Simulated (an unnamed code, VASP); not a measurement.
HfO2 in VASP and in the unnamed code

The input POSCAR:

```
HfO2
1.0
    3.5580193300      0.0000000000      0.0000000000
    0.0000000000      3.5580193300      0.0000000000
    0.0000000000      0.0000000000      5.1718612100
Hf O
2 4
Direct
    0.5000000000      0.5000000000      0.5000000000
    0.0000000000      0.0000000000      0.0000000000
    0.0000000000      0.5000000000      0.6972078800
    0.5000000000      0.0000000000      0.8027921200
    0.5000000000      0.0000000000      0.3027921200
    0.0000000000      0.5000000000      0.1972078800
```

INCAR.step1

```
SYSTEM = HfO2
PREC = Accurate
ENCUT = 660
ISMEAR = 0
SIGMA = 0.1
LREAL = .FALSE.
LASPH = .TRUE.
NELM = 120
NBANDS = 31
GGA = PE
ALGO = Normal
EDIFF = 1E-5
LWAVE = .TRUE.
LCHARG = .FALSE.
GGA_COMPAT = .FALSE.
```

The input INCAR.step2:

```
SYSTEM = HfO2
PREC = Accurate
ENCUT = 660
EDIFF = 1E-6
ISMEAR = 0
SIGMA = 0.1
LREAL = .FALSE.
LASPH = .TRUE.
NELM = 120
ALGO = Normal
ISIF = 2
LWAVE = .FALSE.
LCHARG = .FALSE.
METAGGA = R2SCAN
LMIXTAU = .TRUE.
NBANDS = 31
ISTART = 1
GGA_COMPAT = .FALSE.
```

KPOINTS

```
Automatic mesh
0
G
  6 6 4
  0 0 0
```

Input for the unnamed code:

```yaml
crystal:
  lattice:
    - [3.55801933, 0.0, 0.0]
    - [0.0, 3.55801933, 0.0]
    - [0.0, 0.0, 5.17186121]
  atoms:
    - { symbol: Hf, position: [0.5, 0.5, 0.5] }
    - { symbol: Hf, position: [0.0, 0.0, 0.0] }
    - { symbol: O, position: [0.0, 0.5, 0.69720788] }
    - { symbol: O, position: [0.5, 0.0, 0.80279212] }
    - { symbol: O, position: [0.5, 0.0, 0.30279212] }
    - { symbol: O, position: [0.0, 0.5, 0.19720788] }
basis:
  ecutwfc: 500
kpoints:
  mp_grid: { grid: [6, 6, 4] }
hamiltonian:
  xc: r2scan
scf:
  occupations: { method: gaussian, width: 0.1 }
output:
  forces: true
  stress: true
  eigenvalues: true
```

Alike in both runs: task single point; functional r2SCAN; k mesh 6 × 6 × 4; occupations gaussian, width 0.1 eV; no spin polarisation.

|  | VASP | unnamed code |
| --- | --- | --- |
| version | VASP 6.6.1 | unnamed code |
| potentials or method | VASP PAW PBE potentials, release 64 (Hf_pv, O) | scalar-relativistic, plane waves, PAW |
| plane-wave cutoff (eV) | 660 | 500 |
| valence electrons in the cell | 44 | 76 |

VASP gave:

| Quantity | Value |
| --- | --- |
| gap on the k mesh at the Fermi level (eV) | 5.30 |
| least direct gap on the mesh (eV) | 5.38 |
| pressure (GPa) | 0.1 |
| traceless stress, the component that is largest in VASP (GPa) | -0.25 |
| rms of the force components (eV/Å) | 0.001 |

Task: What did the unnamed code give for the same quantities?

Result: gap on the k mesh at the Fermi level (eV): 5.31; least direct gap on the mesh (eV): 5.39; pressure (GPa): 4.1; traceless stress, the component that is largest in VASP (GPa): -0.40; rms of the force components (eV/Å): 0.030.

VASP's potentials were made for PBE, not for r2SCAN. Atom by atom the forces differ by 0.031 eV/Å (rms over components). One of these differences is far larger than is usual between the two programs; its cause wasn't traced. VASP's potentials hold 44 valence electrons a cell and the unnamed code's 76, so a difference there can come from the potentials and not from the codes.

Spin-orbit coupling is off throughout.

Run times:

|  | VASP | unnamed code |
| --- | --- | --- |
| wall time | not given | 5.8 s |
| run on | 1 core | 2 threads |
| processor | virtual AMD Turin | Arm Neoverse V2 |
| launch command | `mpirun -np 1 vasp_std > vasp.out` | `dft run input.yaml --threads 2 --pin off --max-ram 5120MiB --backend cpu --events-out ev --progress --plain --runs-dir out` |

Each time is that of a single run on a shared host, so it is rough. A run may also have computed things that aren't shown. The unnamed code was a development build. These times show the scale of the cost.
